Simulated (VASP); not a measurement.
# Ti7Al24 (a cell with a defect) in VASP: a series of runs, part 3 of 4

VASP 6.6.1.

### 5 Single point, PBE

INCAR reads:

```
PREC = Accurate ; ENCUT = 400
EDIFF = 1E-6 ; ISMEAR = 1
SIGMA = 0.1 ; LREAL = Auto
LASPH = True ; NELM = 120
ALGO = Normal ; ISIF = 2
LWAVE = False ; LCHARG = False
GGA = PE ; NBANDS = 99
GGA_COMPAT = False
```

KPOINTS reads:

```
regular mesh
0
Gamma
  1 1 1
```

POSCAR reads:

```
Ti7Al24
1.0
    7.6895028900      0.0000000000      0.0000000000
    0.0000000000      7.6895028900      0.0000000000
    0.0000000000      0.0000000000      8.6237151300
Ti Al
7 24
Direct
    0.0026065404     -0.0056212997     -0.0001883179
    0.0025909347      0.4998190462     -0.0001660537
    0.2498910564      0.2471164947      0.4998193858
    0.4971615272     -0.0056071245     -0.0001596760
    0.7498883975      0.2471024496      0.4998284307
    0.4971763526      0.4998050010     -0.0001844913
    0.7498889177      0.7471161767      0.4998200816
    0.0062602226     -0.0092579457      0.4998210093
    0.2498777915      0.2471034899     -0.0001721996
   -0.0046287778      0.2471196158      0.2489113993
    0.2498803925      0.0080665813      0.7490689225
   -0.0046636305      0.2470919157      0.7507254011
    0.2498876751      0.0080824471      0.2505780823
    0.0062448770      0.5034771500      0.4998291264
    0.2498905362      0.7470917278     -0.0001786933
   -0.0110479183      0.7470994006      0.2505795898
    0.2498707690      0.4861446902      0.7490586021
   -0.0110903138      0.7471133157      0.7490457306
    0.2499067921      0.4861405286      0.2505922294
    0.4935188990     -0.0092571654      0.4998415341
    0.7498893079      0.2470975078     -0.0001709240
    0.5044352093      0.2470998486      0.2489175451
    0.7498803346      0.0016226016      0.7507405918
    0.5044020472      0.2471145440      0.7507459259
    0.7498907384      0.0016231218      0.2489253144
    0.4935309934      0.5034744190      0.4998278509
    0.7498796844      0.7470991405     -0.0001876222
    0.5108495382      0.7471104546      0.2505922294
    0.7498552354      0.4925812571      0.7507329385
    0.5108286005      0.7470932884      0.7490354102
    0.7499099854      0.4925915308      0.2489140663
```

Potentials or basis: VASP PAW PBE potentials, release 64 (Ti_sv, Al).

Launch:

```sh
$ cat potpaw_PBE.64/Ti_sv/POTCAR potpaw_PBE.64/Al/POTCAR > POTCAR
$ mpirun -np 1 vasp_gam > vasp.out
```

OUTCAR:

```text
PREC = Accurate
   ENCUT = 400
   EDIFF = 1E-6
   ISMEAR = 1
   LREAL = Auto
   LASPH = True
   NELM = 120
   ISIF = 2
   GGA = PE

 ion  position               nearest neighbor table
   1  0.003  0.994  1.000-  15 2.69   9 2.72  27 2.72  21 2.75  11 2.88  18 2.88  16 2.88  13 2.88
                            23 2.90  12 2.90  25 2.90  10 2.90
   2  0.003  0.500  1.000-  15 2.69  27 2.72   9 2.72  21 2.75  16 2.88  17 2.88  19 2.88  18 2.88
                            31 2.90  10 2.90  29 2.90  12 2.90
   3  0.250  0.247  0.500-  26 2.72  20 2.72   8 2.72  14 2.72  19 2.83  17 2.83  13 2.83  11 2.83
                            10 2.92  24 2.92  22 2.92  12 2.92
   4  0.497  0.994  1.000-  15 2.69   9 2.72  27 2.72  21 2.75  13 2.88  28 2.88  11 2.88  30 2.88
                            22 2.90  25 2.90  24 2.90  23 2.90
   5  0.750  0.247  0.500-  20 2.79  26 2.79  14 2.79   8 2.79  12 2.87  22 2.87  25 2.87  29 2.87
                            23 2.87  10 2.87  31 2.87  24 2.87
   6  0.497  0.500  1.000-  15 2.69  27 2.72   9 2.72  21 2.75  19 2.88  17 2.88  30 2.88  28 2.88
                            24 2.90  29 2.90  22 2.90  31 2.90
   7  0.750  0.747  0.500-  14 2.72  20 2.72   8 2.72  26 2.72  18 2.83  28 2.83  30 2.83  16 2.83
                            25 2.92  23 2.92  31 2.92  29 2.92
   8  0.006  0.991  0.500-   7 2.72   3 2.72   5 2.79  18 2.85  11 2.85  13 2.85  16 2.85  12 2.93
                            25 2.93  10 2.93  23 2.93
   9  0.250  0.247  1.000-   4 2.72   1 2.72   6 2.72   2 2.72  13 2.84  11 2.84  19 2.84  17 2.84
[... 31 lines left out ...]
  25  0.750  0.002  0.249-  22 2.67  10 2.67  28 2.68  16 2.69  21 2.86   5 2.87   4 2.90   1 2.90
                            27 2.91   7 2.92   8 2.93  20 2.93
  26  0.494  0.503  0.500-   3 2.72   7 2.72   5 2.79  30 2.85  19 2.85  28 2.85  17 2.85  29 2.93
                            24 2.93  22 2.93  31 2.93
  27  0.750  0.747  1.000-   2 2.72   6 2.72   1 2.72   4 2.72  18 2.84  28 2.84  30 2.84  16 2.84
                            23 2.91  29 2.91  31 2.91  25 2.91
  28  0.511  0.747  0.251-  25 2.68  31 2.69   7 2.83  19 2.84  13 2.84  27 2.84  26 2.85  20 2.85
                             4 2.88   6 2.88  15 2.95
  29  0.750  0.493  0.751-  24 2.67  12 2.67  30 2.68  18 2.69  21 2.86   5 2.87   6 2.90   2 2.90
                            27 2.91   7 2.92  26 2.93  14 2.93
  30  0.511  0.747  0.749-  29 2.68  23 2.69   7 2.83  17 2.84  11 2.84  27 2.84  26 2.85  20 2.85
                             6 2.88   4 2.88  15 2.95
  31  0.750  0.493  0.249-  10 2.67  22 2.67  16 2.68  28 2.69  21 2.86   5 2.87   2 2.90   6 2.90
                            27 2.91   7 2.92  14 2.93  26 2.93

  LATTYP: Found a simple tetragonal cell.
 ALAT       =     7.6895028900
 C/A-ratio  =     1.1214918901

  Lattice vectors:

 A1 = (   7.6895028900,   0.0000000000,   0.0000000000)
 A2 = (   0.0000000000,   7.6895028900,   0.0000000000)
 A3 = (   0.0000000000,   0.0000000000,   8.6237151300)

Analysis of symmetry for initial positions (statically):
=====================================================================
 Subroutine PRICEL returns:
 Original cell was already a primitive cell.

 Routine SETGRP: Setting up the symmetry group for a
 simple tetragonal supercell.

 Subroutine GETGRP returns: Found  1 space group operations
 (whereof  1 operations were pure point group operations)
 out of a pool of 16 trial point group operations.

The static configuration has the point symmetry C_1 .

Analysis of symmetry for dynamics (positions and initial velocities):
=====================================================================
 Subroutine PRICEL returns:
 Original cell was already a primitive cell.

 Routine SETGRP: Setting up the symmetry group for a
 simple tetragonal supercell.

 Subroutine GETGRP returns: Found  1 space group operations
[... 125 lines left out ...]
   NGX,Y,Z   is equivalent  to a cutoff of  10.81, 10.81, 10.80 a.u.
   NGXF,Y,Z  is equivalent  to a cutoff of  21.62, 21.62, 21.59 a.u.
 SYSTEM =  unknown system
   PREC   = accura    normal or accurate (medium, high low for compatibility)
   ISTART =      0    job   : 0-new  1-cont  2-samecut
   ICHARG =      2    charge: 1-file 2-atom 10-const
   ISPIN  =      1    spin polarized calculation?
   LNONCOLLINEAR =      F non collinear calculations
   LSORBIT =      F    spin-orbit coupling
   LASPH  =      T    aspherical Exc in radial PAW
   ENCUT  =  400.0 eV  29.40 Ry    5.42 a.u.  12.54 12.54 14.06*2*pi/ulx,y,z
   NELM   =    120;   NELMIN=  2; NELMDL= -5     # of ELM steps
   EDIFF  = 0.1E-05   stopping-criterion for ELM
   LREAL  =      T    real-space projection
   EDIFFG = 0.1E-04   stopping-criterion for IOM
   NSW    =      0    number of steps for IOM
   IBRION =     -1    ionic relax: 0-MD 1-quasi-New 2-CG
   NFREE  =      0    steps in history (QN), initial steepest desc. (CG)
   ISIF   =      2    stress and relaxation
   ISYM   =      2    0-nonsym 1-usesym 2-fastsym
   POTIM  = 0.5000    time-step for ionic-motion
   TEBEG  =    0.0;   TEEND  =   0.0 temperature during run
   PSTRESS=    0.0 pullay stress
   NELECT =     156.0000    total number of electrons
   NUPDOWN=      -1.0000    fix difference up-down
   EMIN   =  10.00;   EMAX   =-10.00  energy-range for DOS
   EFERMI =   0.00;   METHOD = LEGACY
   ISMEAR =     1;   SIGMA  =   0.10  broadening in eV -4-tet -1-fermi 0-gaus
   EFERMI_NEDOS =   21; number of points for ismear=-14 and -15
   IALGO  =     38    algorithm
   IMIX   =      4    mixing-type and parameters
     AMIX     =   0.40;   BMIX     =  1.00
     AMIX_MAG =   1.60;   BMIX_MAG =  1.00
  volume/ion in A,a.u.               =      16.45       111.00
  Fermi-wavevector in a.u.,A,eV,Ry     =   1.103111  2.084578 16.556315  1.216855
  Thomas-Fermi vector in A             =   2.239565
   LORBIT       =      0    0 simple, 1 ext, 2 COOP (PROOUT), +10 PAW based schemes
   GGA     = PE    functional components
   LHFCALC =     F    Hartree Fock is set to
   AEXX    =    0.0000 exact exchange contribution
   IVDW    =     0    specifies the selected vdW correction
   LEPSILON=     F    determine dielectric tensor
   LRPA    =     F    only Hartree local field effects (RPA)
 non-spin polarized calculation
 Methfessel and Paxton  Order N= 1 SIGMA  =   0.10
  energy-cutoff  :      400.00
  volume of cell :      509.91
 maximum number of plane-waves:      4643
 NGX is ok and might be reduce to    50
   NGX = 25   NGY = 25   NGZ = 29

 number of electron     155.9999998 magnetization

 Free energy of the ion-electron system (eV)
  ---------------------------------------------------
  ext. energy  EPLUGINS =         0.00000000
  ---------------------------------------------------
  free energy    TOTEN  =      -151.92397665 eV

  energy without entropy =     -151.90232445  energy(sigma->0) =     -151.91675925

 E-fermi :   8.0974     XC(G=0): -10.5125

 val. band max:        8.0663935507   @ k =   0.0000   0.0000   0.0000
 cond. band min:       8.1258318639   @ k =   0.0000   0.0000   0.0000
 fundamental gap:      0.0594383132
 Fermi energy:         8.0973996259

 k-point     1 :       0.0000    0.0000    0.0000
  band No.  band energies     occupation
      1     -48.4880      2.00000
      2     -48.4868      2.00000
      3     -48.4867      2.00000
      4     -48.4855      2.00000
      5     -48.3527      2.00000
      6     -48.3526      2.00000
[... 82 lines left out ...]
     89       9.7904     -0.00000
     90       9.7904     -0.00000
 [bands above 90 left out]

------------------------ aborting loop because EDIFF is reached ----------------------------------------

  FORCE on cell =-STRESS in cart. coord.  units (eV):
  Direction    XX          YY          ZZ          XY          YZ          ZX
  --------------------------------------------------------------------------------------
  -------------------------------------------------------------------------------------
  Total       -5.9963377     -6.0176792      2.9368816     -0.0003444      0.0000445     -0.0013700
  in kB      -18.8410775    -18.9081345      9.2279681     -0.0010823      0.0001398     -0.0043047
  external PRESSURE =      -9.5070813 kB  Pullay stress =       0.0000000 kB

 VOLUME and BASIS-vectors are now :
 -----------------------------------------------------------------------------
  energy-cutoff  :      400.00
  volume of cell :      509.91
      direct lattice vectors                 reciprocal lattice vectors
     7.689502890  0.000000000  0.000000000     0.130047418  0.000000000  0.000000000
     0.000000000  7.689502890  0.000000000     0.000000000  0.130047418  0.000000000
     0.000000000  0.000000000  8.623715130     0.000000000  0.000000000  0.115959303

 POSITION                                       TOTAL-FORCE (eV/Angst)
 -----------------------------------------------------------------------------------
      0.02004      7.64628      8.62209         0.003650     -0.003226      0.000159
      0.01992      3.84336      8.62228        -0.000368      0.004268     -0.000236
      1.92154      1.90020      4.31030        -0.000405     -0.000263      0.000837
      3.82293      7.64639      8.62234        -0.003937     -0.004009     -0.001567
      5.76627      1.90010      4.31038        -0.000388      0.000663      0.000003
      3.82304      3.84325      8.62212        -0.000295      0.004740      0.000163
[... 23 lines left out ...]
      3.92802      5.74478      6.45947        -0.010650      0.001337      0.005896
      5.76643      3.78778      2.14656        -0.000866      0.006215     -0.012883
 -----------------------------------------------------------------------------------
    total drift:                               -0.000929      0.011948     -0.000576

  FREE ENERGIE OF THE ION-ELECTRON SYSTEM (eV)
  ---------------------------------------------------
  free  energy   TOTEN  =      -151.9239766451 eV

  energy  without entropy=     -151.9023244475  energy(sigma->0) =     -151.91675925
```

It took 80 s on 1 thread of Intel Xeon 8481C, shared host; peak memory 0.34 GiB.

What came out:

```yaml
Free_energy: -151.9240 eV
Pressure: -1.0 GPa
Largest_force: 0.018 eV/Å
```

Forces in eV/Å, atoms in the order of the input:
```
Ti   0.004 -0.003  0.000
Ti   0.000  0.004  0.000
Ti   0.000  0.000  0.001
Ti  -0.004 -0.004 -0.002
Ti   0.000  0.001  0.000
Ti   0.000  0.005  0.000
Ti   0.000  0.000  0.000
Al   0.013 -0.013  0.000
Al   0.000  0.000  0.000
Al   0.007 -0.001 -0.013
Al   0.001 -0.010  0.005
Al   0.008  0.000  0.013
Al   0.000 -0.011 -0.005
Al   0.012  0.011  0.000
Al   0.000  0.000  0.000
Al   0.010  0.001 -0.005
Al   0.000  0.011  0.005
Al   0.012  0.000  0.005
Al   0.000  0.011 -0.005
Al  -0.013 -0.013  0.000
Al   0.000  0.000  0.000
Al  -0.008  0.000 -0.013
Al   0.000 -0.007  0.013
Al  -0.007 -0.001  0.013
Al   0.000 -0.007 -0.013
Al  -0.012  0.011  0.000
Al   0.000  0.000  0.000
Al  -0.011  0.000 -0.005
Al   0.002  0.006  0.013
Al  -0.011  0.001  0.006
Al  -0.001  0.006 -0.013
```

Stress tensor (GPa, compression positive):
```
-1.88  0.00  0.00
 0.00 -1.89  0.00
 0.00  0.00  0.92
```

Caveat: the k points lie up to 0.82 Å⁻¹ apart, too coarse for converged energies, forces and pressures.

(Part 3 of 4 ends here.)
